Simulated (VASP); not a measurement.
Write the native input for VASP 6.6.1 that does the following.

```yaml
Task: relaxation of cell and atoms
Functional: PBE
Potentials_or_basis: VASP PAW PBE potentials, release 64 (Dy_3, Mg, F), 4f in core
Cutoff: 600 eV
k_mesh: 6 × 6 × 6
Occupations: gaussian, width 0.1 eV
Spin: no spin polarisation
Dipole_correction: no
Further_INCAR_settings: ALGO = Normal; EDIFF = 1e-07; IBRION = 2; EDIFFG = -0.04; NSW = 90; ISIF = 3
```

The structure of DyMgF lies in POSCAR:

```
DyMgF
1.0
    1.7746086778      1.0245707978      5.9476430488
   -1.7746086778      1.0245707978      5.9476430488
    0.0000000000     -2.0491415957      5.9476430488
Dy Mg F
1 1 1
Direct
    0.5918865919      0.5918865919      0.5918865919
    0.1212857155      0.1212857155      0.1212857155
    0.0067281626      0.0067281626      0.0067281626
```

The cell was generated, and may not be a known phase.

These files were run (other wordings do the same):

INCAR

```
SYSTEM = DyMgF
PREC = Accurate ; ENCUT = 600
EDIFF = 1E-7 ; ISMEAR = 0
SIGMA = 0.1 ; LREAL = .FALSE.
LASPH = .TRUE. ; NELM = 200
ALGO = Normal ; ISIF = 3
LWAVE = .FALSE. ; LCHARG = .FALSE.
GGA = PE ; IBRION = 2
NSW = 90 ; EDIFFG = -0.04
GGA_COMPAT = .FALSE. ; NELMIN = 4
LMAXMIX = 6
```

KPOINTS

```
Automatic mesh
0
G
  6 6 6
  0 0 0
```

Potentials or basis: VASP PAW PBE potentials, release 64 (Dy_3, Mg, F), 4f in core.

Run with:

```bash
$ cat potpaw_PBE.64/Dy_3/POTCAR potpaw_PBE.64/Mg/POTCAR potpaw_PBE.64/F/POTCAR > POTCAR
$ mpirun -np 1 vasp_std > vasp.out
```

Results of the run:

- Relaxed volume: 21.49 Å³/atom
- Relaxed cell: a = 6.425 Å, b = 6.425 Å, c = 6.425 Å, α = 31.55°, β = 31.55°, γ = 31.55°
- Space group after relaxing (to 0.1 Å): R3m (No. 160)
- Energy gained by relaxing: 2.8 meV/atom
- Ionic steps: 7
- Pressure after relaxing: 0.0 GPa
- Largest force after relaxing: 0.019 eV/Å
- Band gap on the k mesh: zero (bands 9 and 10 overlap by 0.03 eV)

Caveat: spin-orbit coupling is left out, which moves the levels of the heavy elements; the 4f electrons are frozen in the core, so they carry no moment and show no levels; the run has no spin polarisation.

Wall time 6.3 min on 1 thread of Intel(R) Xeon(R) Platinum 8488C (Sapphire Rapids) (shared host), peak memory 0.41 GiB.
